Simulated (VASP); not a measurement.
# CuO (Cc) in VASP: a series of runs

CuO is run at these levels: PBE+U; tasks: single point.

All numbers are computed with VASP 6.6.1; they aren't measurements. Logs are shortened: lines on timing, memory, paths and dates and some standing lists are left out, and cuts for length are marked.

**1. The cell of the first run**

The structure is monoclinic, space group Cc (No. 9). The conventional cell has a = 4.689 Å, b = 3.427 Å, c = 5.132 Å, α = 90.00°, β = 99.65°, γ = 90.00°. Cu (site symmetry 1) has 4 O at 1.91 to 2.02 Å within 2.5 Å. Within 2.5 Å of O (site symmetry 1) lie 4 Cu at 1.91 to 2.02 Å.

**2. Single point, PBE+U, collinear spin, zero start**

Input file INCAR:

```
SYSTEM = CuO
PREC = Accurate
ENCUT = 600
EDIFF = 1E-6
ISMEAR = 0
SIGMA = 0.05
LREAL = .False.
LASPH = .True.
NELM = 200
ALGO = Normal
ISIF = 2
LWAVE = .False.
LCHARG = .False.
ISPIN = 2
MAGMOM = 0 0 0 0
LORBIT = 11
NUPDOWN = 0.0
LMAXMIX = 4
LDAU = .True.
LDAUTYPE = 2
LDAUL = 2 -1
LDAUU = 3 0
LDAUJ = 0 0
LDAUPRINT = 1
GGA = PE
NBANDS = 29
GGA_COMPAT = .False.
```

Input file KPOINTS:

```
Automatic mesh
0
Gamma
  7 7 4
  0 0 0
```

Input file POSCAR:

```
CuO
1.0
    2.3446497600     -1.7133998200      0.0000000000
    2.3446497600      1.7133998200      0.0000000000
   -0.8605499100      0.0000000000      5.0594394800
Cu O
2 2
Direct
    0.0032000000      0.4968000000      0.0000000000
    0.4968000000      0.0032000000      0.5000000000
    0.5714000000      0.4056000000      0.2537000000
    0.4056000000      0.5714000000      0.7537000000
```

Potentials or basis: VASP PAW PBE potentials, release 64 (Cu, O).

Started as:

```bash
cat potpaw_PBE.64/Cu/POTCAR potpaw_PBE.64/O/POTCAR > POTCAR
mpirun -np 1 vasp_std > vasp.out
```

OUTCAR:

```text
SYSTEM = CuO
   PREC = Accurate
   ENCUT = 600
   EDIFF = 1E-6
   ISMEAR = 0
   LREAL = .False.
   LASPH = .True.
   NELM = 200
   ISIF = 2
   ISPIN = 2
   LORBIT = 11
   NUPDOWN = 0.0
   GGA = PE

 ion  position               nearest neighbor table
   1  0.003  0.497  0.000-   4 1.91   3 1.93   4 1.98   3 2.02
   2  0.497  0.003  0.500-   3 1.91   4 1.93   3 1.98   4 2.02
   3  0.571  0.406  0.254-   2 1.91   1 1.93   2 1.98   1 2.02
   4  0.406  0.571  0.754-   1 1.91   2 1.93   1 1.98   2 2.02

  LATTYP: Found a base centered monoclinic cell.
 ALAT       =     4.6892995200
 B/A-ratio  =     0.7307700490
 C/A-ratio  =     1.0944283419
 COS(beta)  =    -0.1676798045

  Lattice vectors:

 A1 = (   2.3446497600,  -1.7133998200,   0.0000000000)
 A2 = (   2.3446497600,   1.7133998200,   0.0000000000)
 A3 = (  -0.8605499100,   0.0000000000,   5.0594394800)

Analysis of symmetry for initial positions (statically):
=====================================================================
 Subroutine PRICEL returns:
 Original cell was already a primitive cell.

 Routine SETGRP: Setting up the symmetry group for a
 base centered monoclinic supercell.

 Subroutine GETGRP returns: Found  2 space group operations
 (whereof  1 operations were pure point group operations)
 out of a pool of  4 trial point group operations.

The static configuration has the point symmetry C_1 .
 The point group associated with its full space group is C_1h.

Analysis of symmetry for dynamics (positions and initial velocities):
=====================================================================
 Subroutine PRICEL returns:
 Original cell was already a primitive cell.

 Routine SETGRP: Setting up the symmetry group for a
 base centered monoclinic supercell.

 Subroutine GETGRP returns: Found  2 space group operations
 (whereof  1 operations were pure point group operations)
 out of a pool of  4 trial point group operations.

The dynamic configuration has the point symmetry C_1 .
 The point group associated with its full space group is C_1h.

Analysis of structural, dynamic, and magnetic symmetry:
=====================================================================
 Subroutine PRICEL returns:
 Original cell was already a primitive cell.

 Routine SETGRP: Setting up the symmetry group for a
 base centered monoclinic supercell.

 Subroutine GETGRP returns: Found  2 space group operations
 (whereof  1 operations were pure point group operations)
 out of a pool of  4 trial point group operations.

The overall configuration has the point symmetry C_1 .
 The point group associated with its full space group is C_1h.

 Subroutine INISYM returns: Found  2 space group operations
 (whereof  1 operations are pure point group operations),
 and found     1 'primitive' translations

----------------------------------------------------------------------------------------

                                     Primitive cell

  volume of cell :      40.6508

  direct lattice vectors                    reciprocal lattice vectors
     2.344649760 -1.713399820  0.000000000     0.213251467 -0.291817470  0.036271514
     2.344649760  1.713399820  0.000000000     0.213251467  0.291817470  0.036271514
    -0.860549910  0.000000000  5.059439480     0.000000000  0.000000000  0.197650353

  length of vectors
     2.903983719  2.903983719  5.132102298     0.363248188  0.363248188  0.197650353

  position of ions in fractional coordinates (direct lattice)
     0.003200000  0.496800000  0.000000000
     0.496800000  0.003200000  0.500000000
     0.571400000  0.405600000  0.253700000
     0.405600000  0.571400000  0.753700000

  ion indices of the primitive-cell ions
   primitive index   ion index
                 1           1
                 2           2
                 3           3
                 4           4

----------------------------------------------------------------------------------------

 KPOINTS: Automatic mesh

[... 90 lines left out ...]
  Thomas-Fermi vector in A             =   2.648254
   LORBIT       =     11    0 simple, 1 ext, 2 COOP (PROOUT), +10 PAW based schemes
 LDA+U is selected, type is set to LDAUTYPE =  2
   angular momentum for each species LDAUL =     2   -1
   U (eV)           for each species LDAUU =   3.0  0.0
   J (eV)           for each species LDAUJ =   0.0  0.0
   GGA     = PE    functional components
   LHFCALC =     F    Hartree Fock is set to
   AEXX    =    0.0000 exact exchange contribution
   IVDW    =     0    specifies the selected vdW correction
   LEPSILON=     F    determine dielectric tensor
   LRPA    =     F    only Hartree local field effects (RPA)
 spin polarized calculation
 Gauss-broadening in eV      SIGMA  =   0.05
  energy-cutoff  :      600.00
  volume of cell :       40.65
 maximum number of plane-waves:      1368
   NGX = 11   NGY = 11   NGZ = 21

 number of electron      33.9999993 magnetization      -0.0000000

atom =   1  type =  1  l = 2

 onsite density matrix

spin component  1

  0.9485 -0.0131  0.0110  0.0083 -0.0029
 -0.0131  0.9021  0.0004  0.0810 -0.0260
  0.0110  0.0004  0.9665 -0.0013 -0.0011
  0.0083  0.0810 -0.0013  0.8547  0.0338
 -0.0029 -0.0260 -0.0011  0.0338  0.9513

spin component  2

  0.9485 -0.0131  0.0110  0.0083 -0.0029
 -0.0131  0.9021  0.0004  0.0810 -0.0260
  0.0110  0.0004  0.9665 -0.0013 -0.0011
  0.0083  0.0810 -0.0013  0.8547  0.0338
 -0.0029 -0.0260 -0.0011  0.0338  0.9513

 occupancies and eigenvectors

  o =  0.7818  v =  0.0000  0.0000  0.0000  0.0000  0.0000  0.0892  0.5817 -0.0106 -0.7706  0.2443      0.0000  0.0000  0.0000  0.0000  0.0000  0.0000  0.0000  0.0000  0.0000  0.0000
  o =  0.7818  v =  0.0892  0.5817 -0.0106 -0.7706  0.2443  0.0000  0.0000  0.0000  0.0000  0.0000      0.0000  0.0000  0.0000  0.0000  0.0000  0.0000  0.0000  0.0000  0.0000  0.0000
  o =  0.9432  v =  0.0000  0.0000  0.0000  0.0000  0.0000  0.8759  0.1468 -0.4098  0.1926 -0.0796      0.0000  0.0000  0.0000  0.0000  0.0000  0.0000  0.0000  0.0000  0.0000  0.0000
  o =  0.9432  v =  0.8758  0.1470 -0.4097  0.1926 -0.0797  0.0000  0.0000  0.0000  0.0000  0.0000      0.0000  0.0000  0.0000  0.0000  0.0000  0.0000  0.0000  0.0000  0.0000  0.0000
  o =  0.9614  v =  0.0000  0.0000  0.0000  0.0000  0.0000 -0.0262 -0.2869 -0.2242 -0.4711 -0.8030      0.0000  0.0000  0.0000  0.0000  0.0000  0.0000  0.0000  0.0000  0.0000  0.0000
  o =  0.9614  v = -0.0265 -0.2853 -0.2236 -0.4703 -0.8042  0.0000  0.0000  0.0000  0.0000  0.0000      0.0000  0.0000  0.0000  0.0000  0.0000  0.0000  0.0000  0.0000  0.0000  0.0000
  o =  0.9638  v = -0.1090  0.7075  0.2883  0.3489 -0.5317  0.0000  0.0000  0.0000  0.0000  0.0000      0.0000  0.0000  0.0000  0.0000  0.0000  0.0000  0.0000  0.0000  0.0000  0.0000
  o =  0.9638  v =  0.0000  0.0000  0.0000  0.0000  0.0000 -0.1091  0.7070  0.2874  0.3480 -0.5335      0.0000  0.0000  0.0000  0.0000  0.0000  0.0000  0.0000  0.0000  0.0000  0.0000
  o =  0.9729  v = -0.4608  0.2409 -0.8360  0.1615  0.0677  0.0000  0.0000  0.0000  0.0000  0.0000      0.0000  0.0000  0.0000  0.0000  0.0000  0.0000  0.0000  0.0000  0.0000  0.0000
  o =  0.9729  v =  0.0000  0.0000  0.0000  0.0000  0.0000 -0.4608  0.2406 -0.8361  0.1613  0.0679      0.0000  0.0000  0.0000  0.0000  0.0000  0.0000  0.0000  0.0000  0.0000  0.0000

atom =   2  type =  1  l = 2

 onsite density matrix

spin component  1

  0.9485 -0.0131 -0.0110 -0.0083  0.0029
 -0.0131  0.9021 -0.0004 -0.0810  0.0260
 -0.0110 -0.0004  0.9665 -0.0013 -0.0011
 -0.0083 -0.0810 -0.0013  0.8547  0.0338
  0.0029  0.0260 -0.0011  0.0338  0.9513

spin component  2

  0.9485 -0.0131 -0.0110 -0.0083  0.0029
 -0.0131  0.9021 -0.0004 -0.0810  0.0260
 -0.0110 -0.0004  0.9665 -0.0013 -0.0011
 -0.0083 -0.0810 -0.0013  0.8547  0.0338
  0.0029  0.0260 -0.0011  0.0338  0.9513

 occupancies and eigenvectors

  o =  0.7818  v =  0.0000  0.0000  0.0000  0.0000  0.0000 -0.0892 -0.5817 -0.0106 -0.7706  0.2443      0.0000  0.0000  0.0000  0.0000  0.0000  0.0000  0.0000  0.0000  0.0000  0.0000
  o =  0.7818  v = -0.0892 -0.5817 -0.0106 -0.7706  0.2443  0.0000  0.0000  0.0000  0.0000  0.0000      0.0000  0.0000  0.0000  0.0000  0.0000  0.0000  0.0000  0.0000  0.0000  0.0000
  o =  0.9432  v =  0.0000  0.0000  0.0000  0.0000  0.0000  0.8759  0.1468  0.4098 -0.1926  0.0796      0.0000  0.0000  0.0000  0.0000  0.0000  0.0000  0.0000  0.0000  0.0000  0.0000
  o =  0.9432  v =  0.8758  0.1470  0.4097 -0.1926  0.0797  0.0000  0.0000  0.0000  0.0000  0.0000      0.0000  0.0000  0.0000  0.0000  0.0000  0.0000  0.0000  0.0000  0.0000  0.0000
  o =  0.9614  v =  0.0000  0.0000  0.0000  0.0000  0.0000  0.0262  0.2869 -0.2242 -0.4711 -0.8030      0.0000  0.0000  0.0000  0.0000  0.0000  0.0000  0.0000  0.0000  0.0000  0.0000
  o =  0.9614  v =  0.0265  0.2853 -0.2236 -0.4703 -0.8042  0.0000  0.0000  0.0000  0.0000  0.0000      0.0000  0.0000  0.0000  0.0000  0.0000  0.0000  0.0000  0.0000  0.0000  0.0000
  o =  0.9638  v =  0.1090 -0.7075  0.2883  0.3489 -0.5317  0.0000  0.0000  0.0000  0.0000  0.0000      0.0000  0.0000  0.0000  0.0000  0.0000  0.0000  0.0000  0.0000  0.0000  0.0000
  o =  0.9638  v =  0.0000  0.0000  0.0000  0.0000  0.0000  0.1091 -0.7070  0.2874  0.3480 -0.5335      0.0000  0.0000  0.0000  0.0000  0.0000  0.0000  0.0000  0.0000  0.0000  0.0000
  o =  0.9729  v = -0.4608  0.2409  0.8360 -0.1615 -0.0677  0.0000  0.0000  0.0000  0.0000  0.0000      0.0000  0.0000  0.0000  0.0000  0.0000  0.0000  0.0000  0.0000  0.0000  0.0000
  o =  0.9729  v =  0.0000  0.0000  0.0000  0.0000  0.0000 -0.4608  0.2406  0.8361 -0.1613 -0.0679      0.0000  0.0000  0.0000  0.0000  0.0000  0.0000  0.0000  0.0000  0.0000  0.0000

 number of electron      33.9999993 magnetization       0.0000000

 Free energy of the ion-electron system (eV)
  ---------------------------------------------------
  ext. energy  EPLUGINS =         0.00000000
  ---------------------------------------------------
  free energy    TOTEN  =       -17.44570588 eV

  energy without entropy =      -17.44232810  energy(sigma->0) =      -17.44401699

 E-fermi :   5.3799     XC(G=0): -11.8561

 val. band max:        5.3508013540   @ k =   0.4286   0.2857   0.5000
 cond. band min:       5.3883261671   @ k =   0.4286   0.0000   0.0000
 fundamental gap:      0.0375248130
 Fermi energy:         5.3799145316

 spin component 1

 k-point     1 :       0.0000    0.0000    0.0000
  band No.  band energies     occupation
      1     -14.3187      1.00000
      2     -13.0039      1.00000
      3      -2.6446      1.00000
      4      -0.1846      1.00000
      5       0.1301      1.00000
      6       1.5293      1.00000
[... 1529 lines left out ...]
     28      23.8812      0.00000
     29      25.7097      0.00000

 [... further k-points ...]

------------------------ aborting loop because EDIFF is reached ----------------------------------------

  FORCE on cell =-STRESS in cart. coord.  units (eV):
  Direction    XX          YY          ZZ          XY          YZ          ZX
  --------------------------------------------------------------------------------------
  -------------------------------------------------------------------------------------
  Total        1.0371850      1.1745992      0.8239314      0.0000000      0.0000000     -0.3555373
  in kB       40.8787604     46.2946920     32.4737563      0.0000000      0.0000000    -14.0128547
  external PRESSURE =      39.8824029 kB  Pullay stress =       0.0000000 kB

 VOLUME and BASIS-vectors are now :
 -----------------------------------------------------------------------------
  energy-cutoff  :      600.00
  volume of cell :       40.65
      direct lattice vectors                 reciprocal lattice vectors
     2.344649760 -1.713399820  0.000000000     0.213251467 -0.291817470  0.036271514
     2.344649760  1.713399820  0.000000000     0.213251467  0.291817470  0.036271514
    -0.860549910  0.000000000  5.059439480     0.000000000  0.000000000  0.197650353

 POSITION                                       TOTAL-FORCE (eV/Angst)
 -----------------------------------------------------------------------------------
      1.17232      0.84573      0.00000        -0.608315      0.338199      0.241107
      0.74205     -0.84573      2.52972        -0.608315     -0.338199      0.241107
      2.07240     -0.28408      1.28358         0.608315      0.273866     -0.241107
      1.64213      0.28408      3.81330         0.608315     -0.273866     -0.241107
 -----------------------------------------------------------------------------------
    total drift:                                0.000210      0.000000      0.000296

  FREE ENERGIE OF THE ION-ELECTRON SYSTEM (eV)
  ---------------------------------------------------
  free  energy   TOTEN  =       -17.4457058838 eV

  energy  without entropy=      -17.4423280989  energy(sigma->0) =      -17.44401699

 total charge

# of ion       s       p       d       tot
------------------------------------------
    1        0.368   0.379   9.225   9.971
    2        0.368   0.379   9.225   9.971
    3        1.573   3.377   0.000   4.950
    4        1.573   3.377   0.000   4.950
--------------------------------------------------
tot          3.883   7.511  18.449  29.844

 magnetization (x)

# of ion       s       p       d       tot
------------------------------------------
    1        0.000  -0.000   0.000   0.000
    2        0.000  -0.000   0.000   0.000
    3        0.000   0.000   0.000   0.000
    4        0.000   0.000   0.000   0.000
--------------------------------------------------
tot          0.000   0.000   0.000   0.000
```

Wall time 4.4 min (1 thread of Oxide Virtual Turin-like, shared host); peak memory 0.23 GiB.

What came out:

```
Free energy                                           : -17.4457 eV
Pressure                                              : 4.0 GPa
Largest force                                         : 0.737 eV/Å
Net moment                                            : 0.00 μB per cell
Valence electrons inside the program's atomic spheres : Cu 9.97; O 4.95
```

Forces in eV/Å, atoms in the order of the input:
```
Cu  -0.608  0.338  0.241
Cu  -0.608 -0.338  0.241
O    0.608  0.274 -0.241
O    0.608 -0.274 -0.241
```

Eigenvalues of the final occupation matrices:
```tsv
site	spin	trace	eigenvalues
site 1 d	1	4.62	0.78 0.94 0.96 0.96 0.97
site 1 d	2	4.62	0.78 0.94 0.96 0.96 0.97
site 2 d	1	4.62	0.78 0.94 0.96 0.96 0.97
site 2 d	2	4.62	0.78 0.94 0.96 0.96 0.97
```

Caveat: the cell stands under pressure; the total moment is fixed, so each spin has its own Fermi level.

(Continued in part 2 of 2.)
